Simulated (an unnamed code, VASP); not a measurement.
# Two plane-wave programs on YZr7O16

Contents of INCAR:

```
PREC     = Accurate       # precision mode
ENCUT    = 520            # plane-wave cutoff, eV
EDIFF    = 1E-6           # SCF threshold, eV
ISMEAR   = 0              # smearing method
SIGMA    = 0.01           # smearing width, eV
LREAL    = F              # projectors in reciprocal space
LASPH    = T              # aspherical terms in the spheres
NELM     = 200            # most SCF steps
ALGO     = Normal         # electronic algorithm
ISIF     = 2              # what is computed and relaxed
LWAVE    = F              # write WAVECAR
LCHARG   = F              # write CHGCAR
ISPIN    = 2              # spin polarisation
MAGMOM   = 0.111 0 0 0 0 0 0 0 0.111 0 0 0 0.111 0.111 0.111 0 0 0.111 0.111 0.111 0 0 0 0.111 # initial moments
LORBIT   = 11             # projections on sites
LMAXMIX  = 4              # l up to which the mixer works
GGA      = RP             # functional
NBANDS   = 118            # bands
GGA_COMPAT= F
```

Contents of KPOINTS:

```
regular mesh
0
Gamma
  2 2 2
```

Contents of POSCAR:

```
YZr7O16
1.0
   -5.1158283576     -5.1158283576      0.0000000000
   -5.1158283576      0.0000000000     -5.1158283576
    0.0000000000     -5.1158283576     -5.1158283576
Y Zr O
1 7 16
Direct
    0.4999420557      0.4974386204      0.0014482628
    1.0017536966      0.4955479198      0.0002733188
    0.4985561428      0.9987862297     -0.0001449536
    0.9977688834      0.9948651787      0.0040591163
    0.5027312071      0.4993644373      0.4992518236
    1.0015783822      0.4957632471      0.5030970475
    0.4986723518      0.9987927641      0.5031826823
    1.0000330414      0.9973141850      0.5015750588
    0.3881920772      0.3844607808      0.3837936665
    0.8454109425      0.3571385056      0.3977696045
    0.3596534467      0.8421551088      0.3999807458
    0.8963563129      0.8959886749      0.3467724663
    0.3865779501      0.3858322232      0.8441252506
    0.8823114931      0.3397418900      0.8897459740
    0.3426750871      0.8797139554      0.8880901287
    0.8982897031      0.8944579125      0.8612004670
    0.1459986266      0.1420071554      0.1278733285
    0.5972977277      0.1022459610      0.1499977495
    0.1047945766      0.5952586468      0.1506475197
    0.6485235891      0.6465768071      0.0988723097
    0.1451073451      0.1432885161      0.5838550802
    0.6263496789      0.0805240958      0.6472949441
    0.0822392062      0.6240095670      0.6466686712
    0.6491820762      0.6455954847      0.6062403607
```

Input for the unnamed code:

```yaml
crystal:
  lattice:
    - [-5.1158283576, -5.1158283576, 0.0]
    - [-5.1158283576, 0.0, -5.1158283576]
    - [0.0, -5.1158283576, -5.1158283576]
  atoms:
    - { symbol: "Y", position: [0.4999420557, 0.4974386204, 0.0014482628], spin: 0.111 }
    - { symbol: Zr, position: [1.0017536966, 0.4955479198, 0.0002733188] }
    - { symbol: Zr, position: [0.4985561428, 0.9987862297, -0.0001449536] }
    - { symbol: Zr, position: [0.9977688834, 0.9948651787, 0.0040591163] }
    - { symbol: Zr, position: [0.5027312071, 0.4993644373, 0.4992518236] }
    - { symbol: Zr, position: [1.0015783822, 0.4957632471, 0.5030970475] }
    - { symbol: Zr, position: [0.4986723518, 0.9987927641, 0.5031826823] }
    - { symbol: Zr, position: [1.0000330414, 0.997314185, 0.5015750588] }
    - { symbol: O, position: [0.3881920772, 0.3844607808, 0.3837936665], spin: 0.111 }
    - { symbol: O, position: [0.8454109425, 0.3571385056, 0.3977696045] }
    - { symbol: O, position: [0.3596534467, 0.8421551088, 0.3999807458] }
    - { symbol: O, position: [0.8963563129, 0.8959886749, 0.3467724663] }
    - { symbol: O, position: [0.3865779501, 0.3858322232, 0.8441252506], spin: 0.111 }
    - { symbol: O, position: [0.8823114931, 0.33974189, 0.889745974], spin: 0.111 }
    - { symbol: O, position: [0.3426750871, 0.8797139554, 0.8880901287], spin: 0.111 }
    - { symbol: O, position: [0.8982897031, 0.8944579125, 0.861200467] }
    - { symbol: O, position: [0.1459986266, 0.1420071554, 0.1278733285] }
    - { symbol: O, position: [0.5972977277, 0.102245961, 0.1499977495], spin: 0.111 }
    - { symbol: O, position: [0.1047945766, 0.5952586468, 0.1506475197], spin: 0.111 }
    - { symbol: O, position: [0.6485235891, 0.6465768071, 0.0988723097], spin: 0.111 }
    - { symbol: O, position: [0.1451073451, 0.1432885161, 0.5838550802] }
    - { symbol: O, position: [0.6263496789, 0.0805240958, 0.6472949441] }
    - { symbol: O, position: [0.0822392062, 0.624009567, 0.6466686712] }
    - { symbol: O, position: [0.6491820762, 0.6455954847, 0.6062403607], spin: 0.111 }
  host:
    lattice:
      - [0.0, 2.5579141788, 2.5579141788]
      - [2.5579141788, 0.0, 2.5579141788]
      - [2.5579141788, 2.5579141788, 0.0]
    atoms:
      - { symbol: Zr, position: [0.0, 0.0, 0.0] }
      - { symbol: O, position: [0.25, 0.25, 0.25] }
      - { symbol: O, position: [0.75, 0.75, 0.75] }
basis:
  xc_grid: 2
kpoints:
  mp_grid: { grid: [2, 2, 2], shift: [0.0, 0.0, 0.0] }
hamiltonian:
  xc: rpbe
  pseudopotentials: { kind: paw, source: dft }
scf:
  occupations: { method: gaussian, width: 0.01 }
output:
  forces: true
  eigenvalues: true
magnetization:
  spin_polarized: true
```

Alike in both runs: task single point; functional RPBE; k mesh 2 × 2 × 2; occupations gaussian, width 0.01 eV; collinear spin.

|  | VASP | unnamed code |
| --- | --- | --- |
| version | VASP 6.6.1 | unnamed code |
| potentials or method | VASP PAW PBE potentials, release 64 (Y_sv, Zr_sv, O) | scalar-relativistic, plane waves |
| plane-wave cutoff (eV) | 520 | 930 |
| valence electrons in the cell | 191 | 191 |

|  | VASP | unnamed code | unnamed code less VASP |
| --- | --- | --- | --- |
| gap on the k mesh at the Fermi level (eV) | none | none | - |
| rms of the force components (eV/Å) | 0.012 | 0.006 | -0.0057 |
| net moment per atom (μB) | 0.04 | 0.04 | 0.000 |
| size of the moment on the site where the two differ most (μB) | 0.06 | 0.07 | +0.006 |

VASP's potentials were made for PBE, not for RPBE. Site moments also hang on the region over which each program counts them. Atom by atom the forces differ by 0.011 eV/Å (rms over components). A gap of «none» marks a metal or a gap that the smearing closes.

The k mesh is coarse, so the values compare programs but aren't converged.

How long it took:

|  | unnamed code | VASP |
| --- | --- | --- |
| wall time | 40 s | not given |
| run on | 4 threads | 1 core |
| processor | Intel Xeon Platinum 8259CL (Skylake/Cascade Lake) | AMD EPYC 7R13 (Zen 3) |
| launch command | `dft run input.yaml --threads 4 --pin off --max-ram 10240MiB --backend cpu --events-out ev --progress --plain --runs-dir out` | `mpirun -np 1 vasp_std > vasp.out` |

Each time is that of a single run on a shared host, so it is rough. A run may also have computed things that aren't shown. The unnamed code was a development build. These times show the scale of the cost.
